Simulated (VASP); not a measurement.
# Te2Mo (P6_3/mmc) in VASP: notebook

Te2Mo is run at these levels: PBE; tasks: relaxation of the atoms, single point.

Everything below comes from runs of VASP 6.6.1. Logs are shortened: lines on timing, memory, paths and dates and some standing lists are left out, and cuts for length are marked.

### 1 The cell of the first run

It takes space group P6_3/mmc (No. 194, hexagonal). The conventional cell has a = 3.557 Å, b = 3.557 Å, c = 14.412 Å, α = 90.00°, β = 90.00°, γ = 120.00°. Te (site symmetry 3m) has 3 Mo at 2.71 Å and 7 Te at 3.54 to 3.56 Å within 3.6 Å. Within 3.6 Å of Mo (site symmetry -6m2) lie 6 Te at 2.71 Å and 6 Mo at 3.56 Å.

### 2 Relaxation of the atoms, PBE (strain along c alone, the other axes held: -6.0 %)

The input, INCAR:

```
PREC = Accurate ; ENCUT = 520
EDIFF = 1E-6 ; ISMEAR = 0
SIGMA = 0.02 ; LREAL = F
LASPH = T ; NELM = 100
ALGO = Normal ; ISIF = 2
LWAVE = F ; LCHARG = F
GGA = PE ; IBRION = 2
NSW = 60 ; EDIFFG = -0.008
KPAR = 2
```

The input, KPOINTS:

```
Automatic mesh
0
Gamma
  12 12 2
```

The input, POSCAR:

```
Te2Mo
1.0
    3.5566632826      0.0000000000      0.0000000000
   -1.7783316413      3.0801607555      0.0000000000
    0.0000000000      0.0000000000     14.4117150621
Te Mo
4 2
Direct
    0.3333333333      0.6666666667      0.6272260788
    0.6666666667      0.3333333333      0.1272260788
    0.6666666667      0.3333333333      0.3727739212
    0.3333333333      0.6666666667      0.8727739212
    0.3333333333      0.6666666667      0.2500000000
    0.6666666667      0.3333333333      0.7500000000
```

Potentials or basis: VASP PAW PBE potentials, release 64 (Te, Mo_sv).

On the command line:

```console
$ cat potpaw_PBE.64/Te/POTCAR potpaw_PBE.64/Mo_sv/POTCAR > POTCAR
$ mpirun -np 2 vasp_std > vasp.out
```

OUTCAR:

```text
PREC = Accurate
   ENCUT = 520
   EDIFF = 1E-6
   ISMEAR = 0
   LREAL = F
   LASPH = T
   NELM = 100
   ISIF = 2
   GGA = PE
   IBRION = 2
   NSW = 60
   EDIFFG = -0.008

 ion  position               nearest neighbor table
   1  0.333  0.667  0.627-   6 2.71   6 2.71   6 2.71   4 3.54
   2  0.667  0.333  0.127-   5 2.71   5 2.71   5 2.71   3 3.54
   3  0.667  0.333  0.373-   5 2.71   5 2.71   5 2.71   2 3.54
   4  0.333  0.667  0.873-   6 2.71   6 2.71   6 2.71   1 3.54
   5  0.333  0.667  0.250-   2 2.71   3 2.71   2 2.71   3 2.71   2 2.71   3 2.71
   6  0.667  0.333  0.750-   1 2.71   4 2.71   1 2.71   4 2.71   1 2.71   4 2.71

  LATTYP: Found a hexagonal cell.
 ALAT       =     3.5566632826
 C/A-ratio  =     4.0520324577

  Lattice vectors:

 A1 = (   3.5566632826,   0.0000000000,   0.0000000000)
 A2 = (  -1.7783316413,   3.0801607555,   0.0000000000)
 A3 = (   0.0000000000,   0.0000000000,  14.4117150621)

Analysis of symmetry for initial positions (statically):
=====================================================================
 Subroutine PRICEL returns:
 Original cell was already a primitive cell.

 Routine SETGRP: Setting up the symmetry group for a
 hexagonal supercell.

 Subroutine GETGRP returns: Found 24 space group operations
 (whereof 12 operations were pure point group operations)
 out of a pool of 24 trial point group operations.

The static configuration has the point symmetry D_3d.
 The point group associated with its full space group is D_6h.

Analysis of symmetry for dynamics (positions and initial velocities):
=====================================================================
 Subroutine PRICEL returns:
 Original cell was already a primitive cell.

 Routine SETGRP: Setting up the symmetry group for a
 hexagonal supercell.

 Subroutine GETGRP returns: Found 24 space group operations
 (whereof 12 operations were pure point group operations)
 out of a pool of 24 trial point group operations.

The dynamic configuration has the point symmetry D_3d.
 The point group associated with its full space group is D_6h.

 Subroutine INISYM returns: Found 24 space group operations
 (whereof 12 operations are pure point group operations),
 and found     1 'primitive' translations

----------------------------------------------------------------------------------------

                                     Primitive cell

  volume of cell :     157.8817

  direct lattice vectors                    reciprocal lattice vectors
     3.556663283  0.000000000  0.000000000     0.281162404  0.162329190  0.000000000
    -1.778331641  3.080160756  0.000000000     0.000000000  0.324658380  0.000000000
     0.000000000  0.000000000 14.411715062     0.000000000  0.000000000  0.069387994

  length of vectors
     3.556663283  3.556663283 14.411715062     0.324658380  0.324658380  0.069387994

  position of ions in fractional coordinates (direct lattice)
     0.333333333  0.666666667  0.627226079
     0.666666667  0.333333333  0.127226079
     0.666666667  0.333333333  0.372773921
     0.333333333  0.666666667  0.872773921
     0.333333333  0.666666667  0.250000000
     0.666666667  0.333333333  0.750000000

  ion indices of the primitive-cell ions
   primitive index   ion index
                 1           1
                 2           2
                 3           3
                 4           4
                 5           5
                 6           6

----------------------------------------------------------------------------------------

 KPOINTS: Automatic mesh

Automatic generation of k-mesh.
 Grid dimensions read from file:
 generate k-points for:   12   12    2

 Generating k-lattice:

  Cartesian coordinates                     Fractional coordinates (reciprocal lattice)
     0.023430200  0.013527432  0.000000000     0.083333333  0.000000000  0.000000000
     0.000000000  0.027054865  0.000000000     0.000000000  0.083333333  0.000000000
     0.000000000  0.000000000  0.034693997     0.000000000  0.000000000  0.500000000

  Length of vectors
     0.027054865  0.027054865  0.034693997

  Shift w.r.t. Gamma in fractional coordinates (k-lattice)
     0.000000000  0.000000000  0.000000000

 Subroutine IBZKPT returns following result:
 ===========================================

 Found     38 irreducible k-points:

 Following reciprocal coordinates:
            Coordinates               Weight
  0.000000  0.000000  0.000000      1.000000
  0.083333  0.000000  0.000000      6.000000
  0.166667  0.000000  0.000000      6.000000
  0.250000  0.000000  0.000000      6.000000
  0.333333 -0.000000  0.000000      6.000000
  0.416667  0.000000  0.000000      6.000000
[... 16 lines left out ...]
  0.250000  0.000000  0.500000      6.000000
  0.333333 -0.000000  0.500000      6.000000
 [... further k-points ...]
   k-points           NKPTS =     38   k-points in BZ     NKDIM =     38   number of bands    NBANDS=     31
   number of dos      NEDOS =    301   number of ions     NIONS =      6
   total plane-waves  NPLWV =  84672
   dimension x,y,z NGX =    28 NGY =   28 NGZ =  108
   dimension x,y,z NGXF=    56 NGYF=   56 NGZF=  216
   ions per type =               4   2
   NGX,Y,Z   is equivalent  to a cutoff of  13.09, 13.09, 12.46 a.u.
   NGXF,Y,Z  is equivalent  to a cutoff of  26.18, 26.18, 24.92 a.u.
 SYSTEM =  unknown system
   PREC   = accura    normal or accurate (medium, high low for compatibility)
   ISTART =      0    job   : 0-new  1-cont  2-samecut
   ICHARG =      2    charge: 1-file 2-atom 10-const
   ISPIN  =      1    spin polarized calculation?
   LNONCOLLINEAR =      F non collinear calculations
   LSORBIT =      F    spin-orbit coupling
   LASPH  =      T    aspherical Exc in radial PAW
   ENCUT  =  520.0 eV  38.22 Ry    6.18 a.u.   6.61  6.61 26.80*2*pi/ulx,y,z
   NELM   =    100;   NELMIN=  2; NELMDL= -5     # of ELM steps
   EDIFF  = 0.1E-05   stopping-criterion for ELM
   LREAL  =      F    real-space projection
   EDIFFG = -.8E-02   stopping-criterion for IOM
   NSW    =     60    number of steps for IOM
   IBRION =      2    ionic relax: 0-MD 1-quasi-New 2-CG
   NFREE  =      1    steps in history (QN), initial steepest desc. (CG)
   ISIF   =      2    stress and relaxation
   ISYM   =      2    0-nonsym 1-usesym 2-fastsym
   POTIM  = 0.5000    time-step for ionic-motion
   TEBEG  =    0.0;   TEEND  =   0.0 temperature during run
   PSTRESS=    0.0 pullay stress
   NELECT =      52.0000    total number of electrons
   NUPDOWN=      -1.0000    fix difference up-down
   EMIN   =  10.00;   EMAX   =-10.00  energy-range for DOS
   EFERMI =   0.00;   METHOD = LEGACY
   ISMEAR =     0;   SIGMA  =   0.02  broadening in eV -4-tet -1-fermi 0-gaus
   EFERMI_NEDOS =   21; number of points for ismear=-14 and -15
   IALGO  =     38    algorithm
   IMIX   =      4    mixing-type and parameters
     AMIX     =   0.40;   BMIX     =  1.00
     AMIX_MAG =   1.60;   BMIX_MAG =  1.00
  volume/ion in A,a.u.               =      26.31       177.57
  Fermi-wavevector in a.u.,A,eV,Ry     =   1.130573  2.136474 17.390908  1.278196
  Thomas-Fermi vector in A             =   2.267270
   LORBIT       =      0    0 simple, 1 ext, 2 COOP (PROOUT), +10 PAW based schemes
   GGA     = PE    functional components
   LHFCALC =     F    Hartree Fock is set to
   AEXX    =    0.0000 exact exchange contribution
   IVDW    =     0    specifies the selected vdW correction
   LEPSILON=     F    determine dielectric tensor
   LRPA    =     F    only Hartree local field effects (RPA)
 conjugate gradient relaxation of ions
 non-spin polarized calculation
 Gauss-broadening in eV      SIGMA  =   0.02
  energy-cutoff  :      520.00
  volume of cell :      157.88
 maximum number of plane-waves:      4325
 NGX is ok and might be reduce to    28

--------------------------------------- Ionic step        1  -------------------------------------------

 number of electron      52.0000003 magnetization

 Free energy of the ion-electron system (eV)
  ---------------------------------------------------
  ext. energy  EPLUGINS =         0.00000000
  ---------------------------------------------------
  free energy    TOTEN  =       -36.01893761 eV

  energy without entropy =      -36.01893761  energy(sigma->0) =      -36.01893761

------------------------ aborting loop because EDIFF is reached ----------------------------------------

  FORCE on cell =-STRESS in cart. coord.  units (eV):
  Direction    XX          YY          ZZ          XY          YZ          ZX
  --------------------------------------------------------------------------------------
  -------------------------------------------------------------------------------------
  Total        1.5118667      1.5118667      4.2937823     -0.0000000      0.0000000      0.0000000
  in kB       15.3423636     15.3423636     43.5731340     -0.0000000      0.0000000      0.0000000
  external PRESSURE =      24.7526204 kB  Pullay stress =       0.0000000 kB

 VOLUME and BASIS-vectors are now :
 -----------------------------------------------------------------------------
  energy-cutoff  :      520.00
  volume of cell :      157.88
      direct lattice vectors                 reciprocal lattice vectors
     3.556663283  0.000000000  0.000000000     0.281162404  0.162329190  0.000000000
    -1.778331641  3.080160756  0.000000000     0.000000000  0.324658380  0.000000000
     0.000000000  0.000000000 14.411715062     0.000000000  0.000000000  0.069387994
[... 41 lines left out ...]
 POSITION                                       TOTAL-FORCE (eV/Angst)
 -----------------------------------------------------------------------------------
     -0.00000      2.05344      9.01400         0.000000     -0.000000     -0.159959
      1.77833      1.02672      1.80814         0.000000      0.000000     -0.159959
      1.77833      1.02672      5.39772         0.000000      0.000000      0.159959
     -0.00000      2.05344     12.60358         0.000000     -0.000000      0.159959
     -0.00000      2.05344      3.60293        -0.000000      0.000000     -0.000000
      1.77833      1.02672     10.80879         0.000000     -0.000000     -0.000000
 -----------------------------------------------------------------------------------
    total drift:                               -0.000000      0.000000     -0.000000

  FREE ENERGIE OF THE ION-ELECTRON SYSTEM (eV)
  ---------------------------------------------------
  free  energy   TOTEN  =       -36.0534933175 eV

  energy  without entropy=      -36.0534933175  energy(sigma->0) =      -36.05349332

--------------------------------------- Ionic step        3  -------------------------------------------

 number of electron      52.0000006 magnetization

 Free energy of the ion-electron system (eV)
  ---------------------------------------------------
  ext. energy  EPLUGINS =         0.00000000
  ---------------------------------------------------
  free energy    TOTEN  =       -36.05713556 eV

  energy without entropy =      -36.05713556  energy(sigma->0) =      -36.05713556

 E-fermi :   7.5572     XC(G=0): -10.1435

 val. band max:        7.4169657829   @ k =   0.0000   0.0000   0.0000
 cond. band min:       8.2959495974   @ k =   0.2500   0.1667   0.0000
 fundamental gap:      0.8789838145
 Fermi energy:         7.5571920120

 k-point     1 :       0.0000    0.0000    0.0000
  band No.  band energies     occupation
      1     -53.3657      2.00000
      2     -53.3657      2.00000
      3     -27.5101      2.00000
      4     -27.5101      2.00000
      5     -27.4098      2.00000
      6     -27.4098      2.00000
[... 805 lines left out ...]
     30       9.0265      0.00000
     31      10.1247      0.00000

 [... further k-points ...]

------------------------ aborting loop because EDIFF is reached ----------------------------------------

  FORCE on cell =-STRESS in cart. coord.  units (eV):
  Direction    XX          YY          ZZ          XY          YZ          ZX
  --------------------------------------------------------------------------------------
  -------------------------------------------------------------------------------------
  Total        0.1666519      0.1666519      0.7136208      0.0000000     -0.0000000      0.0000000
  in kB        1.6911772      1.6911772      7.2417963      0.0000000     -0.0000000      0.0000000
  external PRESSURE =       3.5413835 kB  Pullay stress =       0.0000000 kB

 VOLUME and BASIS-vectors are now :
 -----------------------------------------------------------------------------
  energy-cutoff  :      520.00
  volume of cell :      157.88
      direct lattice vectors                 reciprocal lattice vectors
     3.556663283  0.000000000  0.000000000     0.281162404  0.162329190  0.000000000
    -1.778331641  3.080160756  0.000000000     0.000000000  0.324658380  0.000000000
     0.000000000  0.000000000 14.411715062     0.000000000  0.000000000  0.069387994

 POSITION                                       TOTAL-FORCE (eV/Angst)
 -----------------------------------------------------------------------------------
     -0.00000      2.05344      9.00195        -0.000000     -0.000000      0.005527
      1.77833      1.02672      1.79610        -0.000000      0.000000      0.005527
      1.77833      1.02672      5.40976        -0.000000      0.000000     -0.005527
     -0.00000      2.05344     12.61562        -0.000000     -0.000000     -0.005527
     -0.00000      2.05344      3.60293         0.000000      0.000000     -0.000000
      1.77833      1.02672     10.80879        -0.000000     -0.000000     -0.000000
 -----------------------------------------------------------------------------------
    total drift:                               -0.000000      0.000000     -0.000000

  FREE ENERGIE OF THE ION-ELECTRON SYSTEM (eV)
  ---------------------------------------------------
  free  energy   TOTEN  =       -36.0571355643 eV

  energy  without entropy=      -36.0571355643  energy(sigma->0) =      -36.05713556

 reached required accuracy - stopping structural energy minimisation
```

Wall time 1.8 min (2 MPI ranks of AMD EPYC 9R45 (Zen 5), shared host); peak memory 0.35 GiB.

What came out:

| Property | Result |
| --- | --- |
| Free energy | -36.0571 eV |
| Energy gained by relaxing | 6.4 meV/atom |
| Ionic steps | 3 |
| Pressure after relaxing | 0.4 GPa |
| Largest force after relaxing | 0.006 eV/Å |
| Band gap on the k mesh | 0.88 eV (least direct gap 1.00 eV) |

Forces on the atoms (eV/Å):
```
Te   0.000  0.000  0.006
Te   0.000  0.000  0.006
Te   0.000  0.000 -0.006
Te   0.000  0.000 -0.006
Mo   0.000  0.000  0.000
Mo   0.000  0.000  0.000
```

The path:
```
step  energy change (eV)  largest force (eV/Å)  pressure (GPa)
   1              0.0000                0.5267            2.48
   2             -0.0346                0.1600            1.02
   3             -0.0382                0.0055            0.35
```

Final structure:
```
CELL_PARAMETERS angstrom
3.55666 0.00000 0.00000
-1.77833 3.08016 0.00000
0.00000 0.00000 14.41172
ATOMIC_POSITIONS crystal
Te 0.33333 0.66667 0.62463
Te 0.66667 0.33333 0.12463
Te 0.66667 0.33333 0.37537
Te 0.33333 0.66667 0.87537
Mo 0.33333 0.66667 0.25000
Mo 0.66667 0.33333 0.75000
```

Levels at points of the mesh, in eV from the valence-band top:
| k point | band 23 | band 24 | band 25 | band 26 | band 27 | band 28 | band 29 | band 30 |
| --- | --- | --- | --- | --- | --- | --- | --- | --- |
| (0.00, 0.00, 0.00) | -0.96 | -0.87 | -0.48 | 0.00 | 2.88 | 2.88 | 2.97 | 2.97 |
| (0.50, 0.00, 0.00) | -0.87 | -0.84 | -0.53 | -0.34 | 1.27 | 1.31 | 1.50 | 1.75 |
| (0.00, 0.00, 0.50) | -0.98 | -0.98 | -0.11 | -0.11 | 2.91 | 2.91 | 2.91 | 2.91 |
| (0.50, 0.00, 0.50) | -0.85 | -0.85 | -0.43 | -0.43 | 1.29 | 1.29 | 1.64 | 1.64 |

Caveat: the cell differs from its parent crystal (strain along c alone, the other axes held: -6.0 %); spin-orbit coupling is left out, which moves the levels of the heavy elements; this functional lacks dispersion, which binds layers or chains, so the pressure and a relaxed spacing across them are unreliable. A k mesh can miss the band edges.

[end of part 1 of 2]
